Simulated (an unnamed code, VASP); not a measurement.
# LaSc2F: VASP beside the unnamed code

```
CELL_PARAMETERS angstrom
4.07707 0.00000 0.00000
0.00000 4.07707 0.00000
0.00000 0.00000 5.84983
ATOMIC_POSITIONS crystal
La 0.00000 0.00000 0.00000
Sc 0.00000 0.00000 0.50000
Sc 0.50000 0.50000 0.00000
F 0.50000 0.50000 0.50000
```

Change from the starting cell: species swapped into the NaCeS2 type (P4/mmm, No. 123).

Alike in both runs: functional PBE; k mesh 4 × 4 × 4; occupations gaussian, width 0.1 eV; no spin polarisation.

The unnamed code relaxed the structure, and its values are those at the end. VASP's run is a single point on that final structure, the one shown.

|  | VASP | unnamed code |
| --- | --- | --- |
| version | VASP 6.6.1 | unnamed code |
| potentials or method | VASP PAW PBE potentials, release 64 (La, Sc_sv, F) | scalar-relativistic, plane waves, PAW |
| plane-wave cutoff (eV) | 520 | 420 |
| valence electrons in the cell | 40 | 40 |

|  | VASP | unnamed code | unnamed code less VASP |
| --- | --- | --- | --- |
| gap on the k mesh at the Fermi level (eV) | none | none | - |
| pressure (GPa) | 0.2 | 0.2 | -0.04 |

A gap of «none» marks a metal or a gap that the smearing closes. With one functional, cell and mesh, what is left measures potentials, basis and numerics.

The k mesh is coarse, so the values compare programs but aren't converged. Spin-orbit coupling is off throughout.

Time and hardware:

|  | VASP | unnamed code |
| --- | --- | --- |
| wall time | not given | 27 s |
| run on | 1 core | 1 thread |
| processor | Intel Xeon Platinum 8259CL (Skylake/Cascade Lake) | Arm Neoverse V1 |
| launch command | `mpirun -np 1 vasp_std > vasp.out` | `dft run input.yaml --threads 1 --pin off --max-ram 2560MiB --backend cpu --events-out ev --progress --plain --runs-dir out` |

Each time is that of a single run on a shared host, so it is rough. The unnamed code's time covers its whole relaxation, of 8 steps. The unnamed code was a development build.
